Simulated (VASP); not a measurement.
## In2BiP: single point with r2SCAN

Crystal: In2BiP.

```
P In Bi
1.0
     4.55645    0.00000    0.00000
     0.00000    4.55645    0.00000
     0.00000    0.00000   12.91760
P In Bi
2 4 2
Direct
  0.50000 0.00000 0.10774
  0.00000 0.50000 0.89226
  0.50000 0.50000 0.00000
  0.00000 0.00000 0.78346
  0.50000 0.50000 0.50000
  0.00000 0.00000 0.21654
  0.50000 0.00000 0.64142
  0.00000 0.50000 0.35858
```

- Program: VASP 6.6.1
- Task: single point
- Functional: r2SCAN
- Potentials or basis: VASP PAW PBE potentials, release 64 (P, In_d, Bi_d)
- Cutoff: 520 eV
- k mesh: 6 × 6 × 2
- Occupations: fermi-dirac, width 0.02 eV
- Spin: no spin polarisation
- Dipole correction: no
- Further INCAR settings: ALGO = Normal; EDIFF = 1e-06; NBANDS = 56

| Item | Value |
| --- | --- |
| Pressure | -2.6 GPa |
| Largest force | 0.034 eV/Å |
| Band gap on the k mesh | zero (filled and empty bands touch) |

Forces in eV/Å, atoms in the order of the input:
```
P    0.000  0.000 -0.016
P    0.000  0.000  0.016
In   0.000  0.000  0.000
In   0.000  0.000 -0.034
In   0.000  0.000  0.000
In   0.000  0.000  0.034
Bi   0.000  0.000  0.009
Bi   0.000  0.000 -0.009
```

Levels at points of the mesh, in eV from the Fermi level:
```csv
k point,band 43,band 44,band 45,band 46,band 47,band 48,band 49,band 50
"(0.00, 0.00, 0.00)",-1.15,-1.10,-0.46,-0.01,-0.01,1.00,1.33,1.73
"(0.50, 0.00, 0.00)",-1.28,-1.26,-0.45,-0.43,0.24,0.29,1.90,1.91
"(0.50, 0.50, 0.00)",-2.36,-2.34,-2.29,-2.29,1.34,1.34,1.58,1.58
"(0.00, 0.00, 0.50)",-0.93,-0.93,-0.19,-0.19,0.75,0.98,1.17,1.36
"(0.50, 0.00, 0.50)",-2.07,-2.04,-0.45,-0.43,0.95,1.03,1.35,1.42
"(0.50, 0.50, 0.50)",-2.58,-2.48,-2.38,-2.38,1.82,1.82,2.06,2.18
```

It took 19 min on 1 thread of Intel Xeon 6975P-C, on a shared host, peak memory 0.53 GiB.

Caveat: the PAW data sets were made with another functional, which shifts forces and pressure a little; spin-orbit coupling is left out, which moves the levels of the heavy elements.
